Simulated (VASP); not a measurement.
# TaN in VASP: a series of runs

TaN is run at these levels: PBE; tasks: electric field gradients.

Program: VASP 6.6.1. These are calculated values, not measurements. Logs are shortened: lines on timing, memory, paths and dates and some standing lists are left out, and cuts for length are marked.

## (1) The cell of the first run

Symmetry: Fm-3m, No. 225, cubic system. The conventional cell has a = 4.358 Å, b = 4.358 Å, c = 4.358 Å, α = 90.00°, β = 90.00°, γ = 90.00°. Ta (site symmetry m-3m) has 6 N at 2.18 Å within 2.9 Å. N (site symmetry m-3m) has 6 Ta at 2.18 Å within 2.9 Å.

## (2) Electric field gradients, PBE, non-collinear spin, zero start, spin-orbit coupling

INCAR reads:

```
PREC     = Accurate       # precision mode
ENCUT    = 520            # plane-wave cutoff, eV
EDIFF    = 1E-8           # SCF threshold, eV
ISMEAR   = -1             # smearing method
SIGMA    = 0.02           # smearing width, eV
LREAL    = False          # projectors in reciprocal space
LASPH    = True           # aspherical terms in the spheres
NELM     = 200            # most SCF steps
ALGO     = Normal         # electronic algorithm
ISIF     = 2              # what is computed and relaxed
LWAVE    = False          # write WAVECAR
LCHARG   = False          # write CHGCAR
LNONCOLLINEAR= True           # non-collinear magnetism
MAGMOM   = 0 0 0 0 0 0    # initial moments
LORBIT   = 11             # projections on sites
LSORBIT  = True           # spin-orbit coupling
GGA_COMPAT= False        
LORBMOM  = True         
LMAXMIX  = 4              # l up to which the mixer works
GGA      = PE             # functional
LEFG     = True         
NBANDS   = 30             # bands
```

KPOINTS reads:

```
Automatic mesh
0
Gamma
  9 9 9
```

POSCAR reads:

```
TaN
1.0
    0.0000000000      2.1790000000      2.1790000000
    2.1790000000      0.0000000000      2.1790000000
    2.1790000000      2.1790000000      0.0000000000
Ta N
1 1
Direct
    0.5000000000      0.5000000000      0.5000000000
    0.0000000000      0.0000000000      0.0000000000
```

Potentials or basis: VASP PAW PBE potentials, release 64 (Ta_sv_GW, N).

Launch:

```
> cat potpaw_PBE.64/Ta_sv_GW/POTCAR potpaw_PBE.64/N/POTCAR > POTCAR
> mpirun -np 1 vasp_ncl > vasp.out
```

OUTCAR:

```text
PREC = Accurate
   ENCUT = 520
   EDIFF = 1E-8
   ISMEAR = -1
   LREAL = False
   LASPH = True
   NELM = 200
   ISIF = 2
   LNONCOLLINEAR = True
   LORBIT = 11
   LSORBIT = True
   GGA = PE

 ion  position               nearest neighbor table
   1  0.500  0.500  0.500-   2 2.18   2 2.18   2 2.18   2 2.18   2 2.18   2 2.18
   2  0.000  0.000  0.000-   1 2.18   1 2.18   1 2.18   1 2.18   1 2.18   1 2.18

  LATTYP: Found a face centered cubic cell.
 ALAT       =     4.3580000000

  Lattice vectors:

 A1 = (   0.0000000000,   2.1790000000,   2.1790000000)
 A2 = (   2.1790000000,   0.0000000000,   2.1790000000)
 A3 = (   2.1790000000,   2.1790000000,   0.0000000000)

Analysis of symmetry for initial positions (statically):
=====================================================================
 Subroutine PRICEL returns:
 Original cell was already a primitive cell.

 Routine SETGRP: Setting up the symmetry group for a
 face centered cubic supercell.

 Subroutine GETGRP returns: Found 48 space group operations
 (whereof 48 operations were pure point group operations)
 out of a pool of 48 trial point group operations.

The static configuration has the point symmetry O_h .

Analysis of symmetry for dynamics (positions and initial velocities):
=====================================================================
 Subroutine PRICEL returns:
 Original cell was already a primitive cell.

 Routine SETGRP: Setting up the symmetry group for a
 face centered cubic supercell.

 Subroutine GETGRP returns: Found 48 space group operations
 (whereof 48 operations were pure point group operations)
 out of a pool of 48 trial point group operations.

The dynamic configuration has the point symmetry O_h .

Analysis of structural, dynamic, and magnetic symmetry:
=====================================================================
 Subroutine PRICEL returns:
 Original cell was already a primitive cell.

 Routine SETGRP: Setting up the symmetry group for a
 face centered cubic supercell.

 Subroutine GETGRP returns: Found 48 space group operations
 (whereof 48 operations were pure point group operations)
 out of a pool of 48 trial point group operations.

The overall configuration has the point symmetry O_h .

 Subroutine INISYM returns: Found 48 space group operations
 (whereof 48 operations are pure point group operations),
 and found     1 'primitive' translations

----------------------------------------------------------------------------------------

                                     Primitive cell

  volume of cell :      20.6920

  direct lattice vectors                    reciprocal lattice vectors
     0.000000000  2.179000000  2.179000000    -0.229463056  0.229463056  0.229463056
     2.179000000  0.000000000  2.179000000     0.229463056 -0.229463056  0.229463056
     2.179000000  2.179000000  0.000000000     0.229463056  0.229463056 -0.229463056

  length of vectors
     3.081571352  3.081571352  3.081571352     0.397441672  0.397441672  0.397441672

  position of ions in fractional coordinates (direct lattice)
     0.500000000  0.500000000  0.500000000
     0.000000000  0.000000000  0.000000000

  ion indices of the primitive-cell ions
   primitive index   ion index
                 1           1
                 2           2

----------------------------------------------------------------------------------------

 KPOINTS: Automatic mesh

Automatic generation of k-mesh.
 Grid dimensions read from file:
 generate k-points for:    9    9    9

 Generating k-lattice:

  Cartesian coordinates                     Fractional coordinates (reciprocal lattice)
[... 925 lines left out ...]
      direct lattice vectors                 reciprocal lattice vectors
     0.000000000  2.179000000  2.179000000    -0.229463056  0.229463056  0.229463056
     2.179000000  0.000000000  2.179000000     0.229463056 -0.229463056  0.229463056
     2.179000000  2.179000000  0.000000000     0.229463056  0.229463056 -0.229463056

 POSITION                                       TOTAL-FORCE (eV/Angst)
 -----------------------------------------------------------------------------------
      2.17900      2.17900      2.17900         0.000000      0.000000      0.000000
      0.00000      0.00000      0.00000         0.000000      0.000000      0.000000
 -----------------------------------------------------------------------------------
    total drift:                               -0.000000     -0.000000     -0.000000

  FREE ENERGIE OF THE ION-ELECTRON SYSTEM (eV)
  ---------------------------------------------------
  free  energy   TOTEN  =       -25.7027397250 eV

  energy  without entropy=      -25.7011736075  energy(sigma->0) =      -25.70195667

 Electric field gradients (V/A^2)
---------------------------------------------------------------------
 ion       V_xx      V_yy      V_zz      V_xy      V_xz      V_yz
---------------------------------------------------------------------
   1      -0.000    -0.000     0.000     0.000     0.000     0.000
   2       0.000     0.000     0.000    -0.000    -0.000    -0.000
---------------------------------------------------------------------

 Electric field gradients after diagonalization (V/A^2)
 (convention: |V_zz| > |V_xx| > |V_yy|)
----------------------------------------------------------------------
 ion       V_xx      V_yy      V_zz     asymmetry (V_yy - V_xx)/ V_zz
----------------------------------------------------------------------
   1      -0.000    -0.000     0.000       0.000
   2       0.000     0.000    -0.000       0.000
----------------------------------------------------------------------

           NMR quadrupolar parameters

 Cq : quadrupolar parameter    Cq=e*Q*V_zz/h
 eta: asymmetry parameters     (V_yy - V_xx)/ V_zz
 Q  : nuclear electric quadrupole moment in mb (millibarn)
----------------------------------------------------------------------
 ion       Cq(MHz)       eta       Q (mb)
----------------------------------------------------------------------
   1       0.000       0.000       1.000
   2      -0.000       0.000       1.000
----------------------------------------------------------------------

 orbital moment (x)

 # of ion     p       d       f       tot
 ------------------------------------------------
  1         0.000   0.000   0.000   0.000
  2        -0.000   0.000   0.000  -0.000
 ------------------------------------------------
           -0.000   0.000   0.000   0.000

 orbital moment (y)

 # of ion     p       d       f       tot
 ------------------------------------------------
  1         0.000   0.000  -0.000   0.000
  2         0.000   0.000   0.000   0.000
 ------------------------------------------------
            0.000   0.000  -0.000   0.000

 orbital moment (z)

 # of ion     p       d       f       tot
 ------------------------------------------------
  1         0.000  -0.000   0.000  -0.000
  2         0.000   0.000   0.000   0.000
 ------------------------------------------------
            0.000  -0.000   0.000  -0.000

 Spin-Orbit-Coupling matrix elements

 Ion:    1  E_soc:     -2.7708739
 l=   1
     0.0000000    -0.4438357    -0.4438357
    -0.4438357     0.0000000    -0.4438357
    -0.4438357    -0.4438357     0.0000000
 l=   2
     0.0000000    -0.0053535     0.0000000    -0.0053535    -0.0125831
    -0.0053535     0.0000000    -0.0094373    -0.0053535    -0.0031458
     0.0000000    -0.0094373     0.0000000    -0.0094373     0.0000000
    -0.0053535    -0.0053535    -0.0094373     0.0000000    -0.0031458
    -0.0125831    -0.0031458     0.0000000    -0.0031458     0.0000000
 l=   3
     0.0000000     0.0000010     0.0000000     0.0000000     0.0000000    -0.0000011    -0.0000464
     0.0000010     0.0000000     0.0000017     0.0000000     0.0000017     0.0000027     0.0000010
     0.0000000     0.0000017     0.0000000    -0.0000309     0.0000037    -0.0000106     0.0000000
     0.0000000     0.0000000    -0.0000309     0.0000000    -0.0000309     0.0000000     0.0000000
     0.0000000     0.0000017     0.0000037    -0.0000309     0.0000000    -0.0000106     0.0000000
    -0.0000011     0.0000027    -0.0000106     0.0000000    -0.0000106     0.0000000    -0.0000011
    -0.0000464     0.0000010     0.0000000     0.0000000     0.0000000    -0.0000011     0.0000000

 Ion:    2  E_soc:     -0.0004732
 l=   1
     0.0000000    -0.0000789    -0.0000789
    -0.0000789     0.0000000    -0.0000789
    -0.0000789    -0.0000789     0.0000000
 l=   2
     0.0000000     0.0000000     0.0000000     0.0000000     0.0000000
     0.0000000     0.0000000     0.0000000     0.0000000     0.0000000
     0.0000000     0.0000000     0.0000000     0.0000000     0.0000000
     0.0000000     0.0000000     0.0000000     0.0000000     0.0000000
     0.0000000     0.0000000     0.0000000     0.0000000     0.0000000
 l=   3
     0.0000000     0.0000000     0.0000000     0.0000000     0.0000000     0.0000000     0.0000000
     0.0000000     0.0000000     0.0000000     0.0000000     0.0000000     0.0000000     0.0000000
     0.0000000     0.0000000     0.0000000     0.0000000     0.0000000     0.0000000     0.0000000
     0.0000000     0.0000000     0.0000000     0.0000000     0.0000000     0.0000000     0.0000000
     0.0000000     0.0000000     0.0000000     0.0000000     0.0000000     0.0000000     0.0000000
     0.0000000     0.0000000     0.0000000     0.0000000     0.0000000     0.0000000     0.0000000
     0.0000000     0.0000000     0.0000000     0.0000000     0.0000000     0.0000000     0.0000000

 total charge

# of ion       s       p       d       f       tot
--------------------------------------------------
    1        3.090   6.049   2.438   0.143  11.720
    2        1.232   2.562   0.000   0.000   3.794
--------------------------------------------------
tot          4.322   8.611   2.438   0.143  15.513

 magnetization (x)

# of ion       s       p       d       f       tot
--------------------------------------------------
    1        0.000   0.000   0.000   0.000   0.000
    2        0.000  -0.000   0.000   0.000  -0.000
--------------------------------------------------
tot          0.000  -0.000   0.000   0.000  -0.000

 magnetization (y)

# of ion       s       p       d       f       tot
--------------------------------------------------
    1       -0.000  -0.000   0.000   0.000  -0.000
    2        0.000  -0.000   0.000   0.000  -0.000
--------------------------------------------------
tot         -0.000  -0.000   0.000   0.000  -0.000

 magnetization (z)

# of ion       s       p       d       f       tot
--------------------------------------------------
    1        0.000  -0.000   0.000   0.000   0.000
    2       -0.000   0.000   0.000   0.000   0.000
--------------------------------------------------
tot          0.000   0.000   0.000   0.000   0.000
```

It took 26 s on 1 thread of Intel Xeon 6975P-C (Granite Rapids), shared host; peak memory 0.22 GiB.

Results:

| Quantity | Value |
| --- | --- |
| Free energy | -25.7027 eV |
| Pressure | 14.5 GPa |
| Net moment | 0.00 μB per cell |
| Largest electric field gradient by atom | under 0.05 V/Å² on every atom |
| Valence electrons inside the program's atomic spheres | Ta 11.72; N 3.79 |

Moments on the atoms (μB; x, y, z):
```
Ta  0.00 0.00 0.00
N   0.00 0.00 0.00
```

Caveat: the cell stands under pressure.

## (3) Electric field gradients, PBE (zz strain of -2 %)

INCAR reads:

```
PREC     = Accurate       # precision mode
ENCUT    = 520            # plane-wave cutoff, eV
EDIFF    = 1E-8           # SCF threshold, eV
ISMEAR   = -1             # smearing method
SIGMA    = 0.02           # smearing width, eV
LREAL    = F              # projectors in reciprocal space
LASPH    = T              # aspherical terms in the spheres
NELM     = 120            # most SCF steps
ALGO     = Normal         # electronic algorithm
ISIF     = 2              # what is computed and relaxed
LWAVE    = F              # write WAVECAR
LCHARG   = F              # write CHGCAR
GGA      = PE             # functional
LEFG     = T            
NBANDS   = 15             # bands
GGA_COMPAT= F
```

KPOINTS is that of step 2.

POSCAR reads:

```
TaN
1.0
    0.0000000000      2.1790000000      2.1354200000
    2.1790000000      0.0000000000      2.1354200000
    2.1790000000      2.1790000000      0.0000000000
Ta N
1 1
Direct
    0.5000000000      0.5000000000      0.5000000000
    0.0000000000      0.0000000000      0.0000000000
```

Potentials or basis: VASP PAW PBE potentials, release 64 (Ta_pv, N).

Launch:

```
> cat potpaw_PBE.64/Ta_pv/POTCAR potpaw_PBE.64/N/POTCAR > POTCAR
> mpirun -np 1 vasp_std > vasp.out
```

OUTCAR:

```text
PREC = Accurate
   ENCUT = 520
   EDIFF = 1E-8
   ISMEAR = -1
   LREAL = F
   LASPH = T
   NELM = 120
   ISIF = 2
   GGA = PE

 ion  position               nearest neighbor table
   1  0.500  0.500  0.500-   2 2.14   2 2.14   2 2.18   2 2.18   2 2.18   2 2.18
   2  0.000  0.000  0.000-   1 2.14   1 2.14   1 2.18   1 2.18   1 2.18   1 2.18

  LATTYP: Found a body centered tetragonal cell.
 ALAT       =     3.0815713524
 C/A-ratio  =     1.3859292911

  Lattice vectors:

 A1 = (   0.0000000000,  -2.1790000000,  -2.1354200000)
 A2 = (   0.0000000000,   2.1790000000,  -2.1354200000)
 A3 = (   2.1790000000,   0.0000000000,   2.1354200000)

Analysis of symmetry for initial positions (statically):
=====================================================================
 Subroutine PRICEL returns:
 Original cell was already a primitive cell.

 Routine SETGRP: Setting up the symmetry group for a
 body centered tetragonal supercell.

 Subroutine GETGRP returns: Found 16 space group operations
 (whereof 16 operations were pure point group operations)
 out of a pool of 16 trial point group operations.

The static configuration has the point symmetry D_4h.

Analysis of symmetry for dynamics (positions and initial velocities):
=====================================================================
 Subroutine PRICEL returns:
 Original cell was already a primitive cell.

 Routine SETGRP: Setting up the symmetry group for a
 body centered tetragonal supercell.

 Subroutine GETGRP returns: Found 16 space group operations
 (whereof 16 operations were pure point group operations)
[... 167 lines left out ...]
     10       8.0178      2.00000
     11      10.0142      0.70904
     12      10.2309      0.00002
     13      12.1363      0.00000
     14      19.5218      0.00000
[... 401 lines left out ...]
      2     -25.9411      2.00000
      3     -25.9411      2.00000
      4      -7.8416      2.00000
      5       3.2248      2.00000
      6       4.3376      2.00000
      7       5.2187      2.00000
      8       5.2187      2.00000
      9      12.2914      0.00000
     10      13.8901      0.00000
     11      13.8901      0.00000
     12      14.9732      0.00000
     13      17.9924      0.00000
     14      19.6683      0.00000
     15      22.5811      0.00000

 [... further k-points ...]
[... 5 lines left out ...]
  --------------------------------------------------------------------------------------
  -------------------------------------------------------------------------------------
  Total        2.4025030      2.4025030      4.3954101      0.0000000      0.0000000      0.0000000
  in kB      189.8220964    189.8220964    347.2819550      0.0000000      0.0000000      0.0000000
  external PRESSURE =     242.3087159 kB  Pullay stress =       0.0000000 kB

 VOLUME and BASIS-vectors are now :
 -----------------------------------------------------------------------------
  energy-cutoff  :      520.00
  volume of cell :       20.28
      direct lattice vectors                 reciprocal lattice vectors
     0.000000000  2.179000000  2.135420000    -0.229463056  0.229463056  0.234145976
     2.179000000  0.000000000  2.135420000     0.229463056 -0.229463056  0.234145976
     2.179000000  2.179000000  0.000000000     0.229463056  0.229463056 -0.234145976

 POSITION                                       TOTAL-FORCE (eV/Angst)
 -----------------------------------------------------------------------------------
      2.17900      2.17900      2.13542        -0.000000      0.000000      0.000000
      0.00000      0.00000      0.00000         0.000000     -0.000000      0.000000
 -----------------------------------------------------------------------------------
    total drift:                                0.000000     -0.000000     -0.000000

  FREE ENERGIE OF THE ION-ELECTRON SYSTEM (eV)
  ---------------------------------------------------
  free  energy   TOTEN  =       -21.7210895464 eV

  energy  without entropy=      -21.7196718362  energy(sigma->0) =      -21.72038069

 Electric field gradients (V/A^2)
---------------------------------------------------------------------
 ion       V_xx      V_yy      V_zz      V_xy      V_xz      V_yz
---------------------------------------------------------------------
   1      50.442    50.442  -100.884     0.000     0.000     0.000
   2       4.275     4.275    -8.551    -0.000    -0.000    -0.000
---------------------------------------------------------------------

 Electric field gradients after diagonalization (V/A^2)
 (convention: |V_zz| > |V_xx| > |V_yy|)
----------------------------------------------------------------------
 ion       V_xx      V_yy      V_zz     asymmetry (V_yy - V_xx)/ V_zz
----------------------------------------------------------------------
   1      50.442    50.442  -100.884       0.000
   2       4.276     4.275    -8.551       0.000
----------------------------------------------------------------------

           NMR quadrupolar parameters

 Cq : quadrupolar parameter    Cq=e*Q*V_zz/h
 eta: asymmetry parameters     (V_yy - V_xx)/ V_zz
 Q  : nuclear electric quadrupole moment in mb (millibarn)
----------------------------------------------------------------------
 ion       Cq(MHz)       eta       Q (mb)
----------------------------------------------------------------------
   1      -0.244       0.000       1.000
   2      -0.021       0.000       1.000
----------------------------------------------------------------------
```

stdout:

```text
POSCAR found type information on POSCAR TaN
 POSCAR found :  2 types and       2 ions
 scaLAPACK will be used
 LDA part: xc-table for (Slater+PW92), standard interpolation
 POSCAR, INCAR and KPOINTS ok, starting setup
 FFT: planning ... GRIDC
 FFT: planning ... GRID_SOFT
 FFT: planning ... GRID
 WAVECAR not read
 entering main loop
ion   1

ion   2
```

It took 66 s on 1 thread of Intel Xeon 8259CL, shared host; peak memory 0.13 GiB.

Results:

| Property | Result |
| --- | --- |
| Free energy | -21.7211 eV |
| Pressure | 24.2 GPa |
| Band gap on the k mesh | zero (bands 8 and 9 overlap by 3.96 eV) |
| Largest electric field gradient by atom | Ta -100.9; N -8.6 V/Å² |

Electric field gradients, principal values (V/Å²):
```tsv
atom	least	middle	greatest (by size)
1 Ta	50.442	50.442	-100.884
2 N	4.275	4.276	-8.551
```

Caveat: the cell differs from its parent crystal (zz strain of -2 %); the stress differs along the axes, from 19 to 35 GPa; without QUAD_EFG the Cq values of the log hold for a quadrupole moment of 1 mb, not for the nuclei; spin-orbit coupling is left out, which moves the levels of the heavy elements.
